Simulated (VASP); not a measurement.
# C (P6_3/mmc) in VASP: a series of runs

The runs below take C through single point, with revPBE.

Program: VASP 6.6.1. These are calculated values, not measurements. Logs are shortened: lines on timing, memory, paths and dates and some standing lists are left out, and cuts for length are marked.

## 1. The cell of the first run

It takes space group P6_3/mmc (No. 194, hexagonal). Conventional cell: a = 2.441 Å, b = 2.441 Å, c = 10.059 Å, α = 90.00°, β = 90.00°, γ = 120.00°. Within 1.9 Å of C (site symmetry -6m2) lie 3 C at 1.41 Å. C (site symmetry -6m2) has 3 C at 1.41 Å within 1.9 Å.

## 2. Single point, revPBE (12.98 Å³/atom)

Contents of INCAR:

```
SYSTEM = C
PREC = Accurate
ENCUT = 600
EDIFF = 1E-6
ISMEAR = -1
SIGMA = 0.05
LREAL = .False.
LASPH = .True.
NELM = 120
ALGO = Normal
ISIF = 2
LWAVE = .False.
LCHARG = .False.
GGA = RE
NBANDS = 16
GGA_COMPAT = .False.
```

Contents of KPOINTS:

```
regular mesh
0
Gamma
  14 14 3
  0 0 0
```

Contents of POSCAR:

```
C
1.0
    2.4411646043      0.0000000000      0.0000000000
   -1.2205823022      2.1141105622      0.0000000000
    0.0000000000      0.0000000000     10.0589095851
C
4
Direct
    0.0000000000      0.0000000000      0.2500000000
    1.0000000000      1.0000000000      0.7500000000
    0.3333333333      0.6666666667      0.2500000000
    0.6666666667      0.3333333333      0.7500000000
```

Potentials or basis: VASP PAW PBE potentials, release 64 (C).

Command:

```
$ cat potpaw_PBE.64/C/POTCAR > POTCAR
$ mpirun -np 1 vasp_std > vasp.out
```

OUTCAR:

```text
SYSTEM = C
   PREC = Accurate
   ENCUT = 600
   EDIFF = 1E-6
   ISMEAR = -1
   LREAL = .False.
   LASPH = .True.
   NELM = 120
   ISIF = 2
   GGA = RE

 ion  position               nearest neighbor table
   1  0.000  0.000  0.250-   3 1.41   3 1.41   3 1.41
   2  0.000  0.000  0.750-   4 1.41   4 1.41   4 1.41
   3  0.333  0.667  0.250-   1 1.41   1 1.41   1 1.41
   4  0.667  0.333  0.750-   2 1.41   2 1.41   2 1.41

  LATTYP: Found a hexagonal cell.
 ALAT       =     2.4411646043
 C/A-ratio  =     4.1205372089

  Lattice vectors:

 A1 = (   2.4411646043,   0.0000000000,   0.0000000000)
 A2 = (  -1.2205823022,   2.1141105622,   0.0000000000)
 A3 = (   0.0000000000,   0.0000000000,  10.0589095851)

Analysis of symmetry for initial positions (statically):
=====================================================================
 Subroutine PRICEL returns:
 Original cell was already a primitive cell.

 Routine SETGRP: Setting up the symmetry group for a
 hexagonal supercell.

 Subroutine GETGRP returns: Found 24 space group operations
 (whereof 12 operations were pure point group operations)
 out of a pool of 24 trial point group operations.

The static configuration has the point symmetry D_3d.
 The point group associated with its full space group is D_6h.

Analysis of symmetry for dynamics (positions and initial velocities):
=====================================================================
 Subroutine PRICEL returns:
 Original cell was already a primitive cell.

 Routine SETGRP: Setting up the symmetry group for a
 hexagonal supercell.

 Subroutine GETGRP returns: Found 24 space group operations
 (whereof 12 operations were pure point group operations)
 out of a pool of 24 trial point group operations.

The dynamic configuration has the point symmetry D_3d.
 The point group associated with its full space group is D_6h.

 Subroutine INISYM returns: Found 24 space group operations
 (whereof 12 operations are pure point group operations),
 and found     1 'primitive' translations

----------------------------------------------------------------------------------------

                                     Primitive cell

  volume of cell :      51.9129

  direct lattice vectors                    reciprocal lattice vectors
     2.441164604  0.000000000  0.000000000     0.409640545  0.236506079  0.000000000
    -1.220582302  2.114110562  0.000000000     0.000000000  0.473012158  0.000000000
[... 91 lines left out ...]
   EDIFFG = 0.1E-04   stopping-criterion for IOM
   NSW    =      0    number of steps for IOM
   IBRION =     -1    ionic relax: 0-MD 1-quasi-New 2-CG
   NFREE  =      0    steps in history (QN), initial steepest desc. (CG)
   ISIF   =      2    stress and relaxation
   ISYM   =      2    0-nonsym 1-usesym 2-fastsym
   POTIM  = 0.5000    time-step for ionic-motion
   TEBEG  =    0.0;   TEEND  =   0.0 temperature during run
   PSTRESS=    0.0 pullay stress
   NELECT =      16.0000    total number of electrons
   NUPDOWN=      -1.0000    fix difference up-down
   EMIN   =  10.00;   EMAX   =-10.00  energy-range for DOS
   EFERMI =   0.00;   METHOD = LEGACY
   ISMEAR =    -1;   SIGMA  =   0.05  broadening in eV -4-tet -1-fermi 0-gaus
   EFERMI_NEDOS =   21; number of points for ismear=-14 and -15
   IALGO  =     38    algorithm
   IMIX   =      4    mixing-type and parameters
     AMIX     =   0.40;   BMIX     =  1.00
     AMIX_MAG =   1.60;   BMIX_MAG =  1.00
  volume/ion in A,a.u.               =      12.98        87.58
  Fermi-wavevector in a.u.,A,eV,Ry     =   1.105833  2.089722 16.638115  1.222867
  Thomas-Fermi vector in A             =   2.242326
   LORBIT       =      0    0 simple, 1 ext, 2 COOP (PROOUT), +10 PAW based schemes
   GGA     = RE    functional components
   LHFCALC =     F    Hartree Fock is set to
   AEXX    =    0.0000 exact exchange contribution
   IVDW    =     0    specifies the selected vdW correction
   LEPSILON=     F    determine dielectric tensor
   LRPA    =     F    only Hartree local field effects (RPA)
 non-spin polarized calculation
  energy-cutoff  :      600.00
  volume of cell :       51.91
 maximum number of plane-waves:      1759
 NGX is ok and might be reduce to    20

 number of electron      16.0000001 magnetization

 Free energy of the ion-electron system (eV)
  ---------------------------------------------------
  ext. energy  EPLUGINS =         0.00000000
  ---------------------------------------------------
  free energy    TOTEN  =       -35.47404923 eV

  energy without entropy =      -35.47404859  energy(sigma->0) =      -35.47404891

 E-fermi :   1.9603     XC(G=0):  -7.5787

 val. band max:        1.3512457346   @ k =   0.3571   0.2857   0.0000
 cond. band min:       2.5789661930   @ k =   0.3571   0.2857   0.0000
 fundamental gap:      1.2277204584
 Fermi energy:         1.9603027063

 k-point     1 :       0.0000    0.0000    0.0000
  band No.  band energies     occupation
      1     -17.8614      2.00000
      2     -17.8560      2.00000
      3      -5.9114      2.00000
      4      -5.7787      2.00000
      5      -1.0499      2.00000
      6      -1.0499      2.00000
[... 433 lines left out ...]
      3     -10.5582      2.00000
      4     -10.5581      2.00000
      5      -8.4937      2.00000
      6      -8.4925      2.00000
[... 8 lines left out ...]
     15      14.9696      0.00000
     16      15.5340      0.00000

 [... further k-points ...]

------------------------ aborting loop because EDIFF is reached ----------------------------------------

  FORCE on cell =-STRESS in cart. coord.  units (eV):
  Direction    XX          YY          ZZ          XY          YZ          ZX
  --------------------------------------------------------------------------------------
  -------------------------------------------------------------------------------------
  Total        3.7963437      3.7963437     -0.0622922     -0.0000000      0.0000000      0.0000000
  in kB      117.1656870    117.1656870     -1.9225108     -0.0000000      0.0000000      0.0000000
  external PRESSURE =      77.4696211 kB  Pullay stress =       0.0000000 kB

 VOLUME and BASIS-vectors are now :
 -----------------------------------------------------------------------------
  energy-cutoff  :      600.00
  volume of cell :       51.91
      direct lattice vectors                 reciprocal lattice vectors
     2.441164604  0.000000000  0.000000000     0.409640545  0.236506079  0.000000000
    -1.220582302  2.114110562  0.000000000     0.000000000  0.473012158  0.000000000
     0.000000000  0.000000000 10.058909585     0.000000000  0.000000000  0.099414354

 POSITION                                       TOTAL-FORCE (eV/Angst)
 -----------------------------------------------------------------------------------
      0.00000      0.00000      2.51473        -0.000000     -0.000000      0.000000
      0.00000      0.00000      7.54418         0.000000      0.000000      0.000000
     -0.00000      1.40941      2.51473         0.000000     -0.000000      0.000000
      1.22058      0.70470      7.54418        -0.000000      0.000000     -0.000000
 -----------------------------------------------------------------------------------
    total drift:                                0.000000      0.000000      0.000000

  FREE ENERGIE OF THE ION-ELECTRON SYSTEM (eV)
  ---------------------------------------------------
  free  energy   TOTEN  =       -35.4740492263 eV

  energy  without entropy=      -35.4740485919  energy(sigma->0) =      -35.47404891
```

OSZICAR:

```text
N       E                     dE             d eps       ncg     rms          rms(c)
DAV:   1     0.632070026490E+02    0.63207E+02   -0.79266E+03  1536   0.979E+02
DAV:   2    -0.331270294256E+02   -0.96334E+02   -0.84498E+02  2152   0.201E+02
DAV:   3    -0.380436491221E+02   -0.49166E+01   -0.48734E+01  1960   0.449E+01
DAV:   4    -0.381072515241E+02   -0.63602E-01   -0.63549E-01  2112   0.605E+00
DAV:   5    -0.381085819501E+02   -0.13304E-02   -0.13295E-02  1960   0.855E-01    0.939E+00
DAV:   6    -0.361866897652E+02    0.19219E+01   -0.13902E+00  1848   0.690E+00    0.557E+00
DAV:   7    -0.354514794930E+02    0.73521E+00   -0.19661E+00  2040   0.827E+00    0.145E+00
DAV:   8    -0.354738995510E+02   -0.22420E-01   -0.80065E-02  1728   0.160E+00    0.203E-01
DAV:   9    -0.354739710853E+02   -0.71534E-04   -0.13091E-03  2064   0.251E-01    0.126E-01
DAV:  10    -0.354740504293E+02   -0.79344E-04   -0.23824E-03  1656   0.355E-01    0.490E-02
DAV:  11    -0.354740534683E+02   -0.30390E-05   -0.82207E-05  2128   0.502E-02    0.125E-02
DAV:  12    -0.354740502816E+02    0.31868E-05   -0.12788E-05  1728   0.310E-02    0.521E-03
DAV:  13    -0.354740490149E+02    0.12667E-05   -0.17503E-06  2040   0.885E-03    0.176E-03
DAV:  14    -0.354740492263E+02   -0.21133E-06   -0.86432E-08  1576   0.241E-03
   1 F= -.35474049E+02 E0= -.35474049E+02  d E =-.634319E-06
```

Run time: 34 s. Hardware: 1 thread of Intel Xeon (Emerald Rapids), shared host; peak memory 0.18 GiB.

What came out:

```
Free energy : -35.4740 eV
Pressure    : 7.7 GPa
```

Stress tensor (GPa, compression positive):
```
11.72  0.00  0.00
 0.00 11.72  0.00
 0.00  0.00 -0.19
```

Caveat: the stress differs along the axes, from -0 to 12 GPa; this functional lacks dispersion, which binds layers or chains, so the pressure and a relaxed spacing across them are unreliable; the PAW data sets were made with another functional, which shifts forces and pressure a little.

## 3. Single point, revPBE (11.90 Å³/atom)

This run uses another cell than the first one, of 11.90 Å³/atom.

Contents of INCAR:

```
SYSTEM = C
PREC = Accurate
ENCUT = 600
EDIFF = 1E-6
ISMEAR = -1
SIGMA = 0.05
LREAL = .FALSE.
LASPH = .TRUE.
NELM = 120
ALGO = Normal
ISIF = 2
LWAVE = .FALSE.
LCHARG = .FALSE.
GGA = RE
NBANDS = 16
GGA_COMPAT = .FALSE.
```

Contents of KPOINTS:

```
regular mesh
0
G
  14 14 3
  0 0 0
```

Contents of POSCAR:

```
C
1.0
    2.3713784961      0.0000000000      0.0000000000
   -1.1856892480      2.0536740196      0.0000000000
    0.0000000000      0.0000000000      9.7713533292
C
4
Direct
    0.0000000000      0.0000000000      0.2500000000
    1.0000000000      1.0000000000      0.7500000000
    0.3333333333      0.6666666667      0.2500000000
    0.6666666667      0.3333333333      0.7500000000
```

Potentials or basis: VASP PAW PBE potentials, release 64 (C).

Command:

```
$ cat potpaw_PBE.64/C/POTCAR > POTCAR
$ mpirun -np 1 vasp_std > vasp.out
```

Run time: 47 s. Hardware: 1 thread of Intel Xeon 8481C, shared host; peak memory 0.18 GiB.

The run converged. Its results:

| Quantity | Value |
| --- | --- |
| Free energy | -34.9918 eV |
| Pressure | 28.4 GPa |

Stress tensor (GPa, compression positive):
```
42.71  0.00  0.00
 0.00 42.71  0.00
 0.00  0.00 -0.20
```

Caveat: the stress differs along the axes, from -0 to 43 GPa; this functional lacks dispersion, which binds layers or chains, so the pressure and a relaxed spacing across them are unreliable; the PAW data sets were made with another functional, which shifts forces and pressure a little.

## 4. Single point, revPBE (12.44 Å³/atom)

This run uses another cell than the first one, of 12.44 Å³/atom.

Contents of INCAR:

```
  PREC = Accurate
  ENCUT = 600
  EDIFF = 1E-6
  ISMEAR = -1
  SIGMA = 0.05
  LREAL = False
  LASPH = True
  NELM = 120
  ALGO = Normal
  ISIF = 2
  LWAVE = False
  LCHARG = False
  GGA = RE
  NBANDS = 16
  GGA_COMPAT = False
```

Contents of KPOINTS:

```
regular mesh
0
Gamma
  14 14 3
```

Contents of POSCAR:

```
C
1.0
    2.4067774238      0.0000000000      0.0000000000
   -1.2033887119      2.0843303903      0.0000000000
    0.0000000000      0.0000000000      9.9172159282
C
4
Direct
    0.0000000000      0.0000000000      0.2500000000
    1.0000000000      1.0000000000      0.7500000000
    0.3333333333      0.6666666667      0.2500000000
    0.6666666667      0.3333333333      0.7500000000
```

Command:

```
$ cat potpaw_PBE.64/C/POTCAR > POTCAR
$ mpirun -np 1 vasp_std > vasp.out
```

Wall time 34 s (1 thread of Intel Xeon 8481C, shared host); peak memory 0.18 GiB.

It converged, with:

| Item | Value |
| --- | --- |
| Free energy | -35.3027 eV |
| Pressure | 17.1 GPa |

Stress tensor (GPa, compression positive):
```
25.78  0.00  0.00
 0.00 25.78  0.00
 0.00  0.00 -0.20
```

Caveat: the stress differs along the axes, from -0 to 26 GPa; this functional lacks dispersion, which binds layers or chains, so the pressure and a relaxed spacing across them are unreliable; the PAW data sets were made with another functional, which shifts forces and pressure a little.

## 5. The runs side by side

| cell | pressure (GPa) |
| --- | --- |
| a = 2.441, b = 2.441, c = 10.059 Å, angles 90.0, 90.0, 120.0°, 4 atoms | 7.7 |
| a = 2.371, b = 2.371, c = 9.771 Å, angles 90.0, 90.0, 120.0°, 4 atoms | 28.4 |
| a = 2.407, b = 2.407, c = 9.917 Å, angles 90.0, 90.0, 120.0°, 4 atoms | 17.1 |

Alike in all rows: task single point; level revPBE; potentials or basis VASP PAW PBE potentials, release 64 (C); no spin polarisation; k mesh 14 × 14 × 3; cutoff (eV) 600; smearing fermi-dirac 0.05 eV.

Caveats: this functional lacks dispersion, which binds layers or chains, so the pressure and a relaxed spacing across them are unreliable; the PAW data sets were made with another functional, which shifts forces and pressure a little; the stress differs along the axes, from -0 to 12 GPa (at least some runs); the stress differs along the axes, from -0 to 43 GPa (at least some runs); the stress differs along the axes, from -0 to 26 GPa (at least some runs).

Total energies depend on the potentials used, so only differences within one code and one set of settings carry meaning.
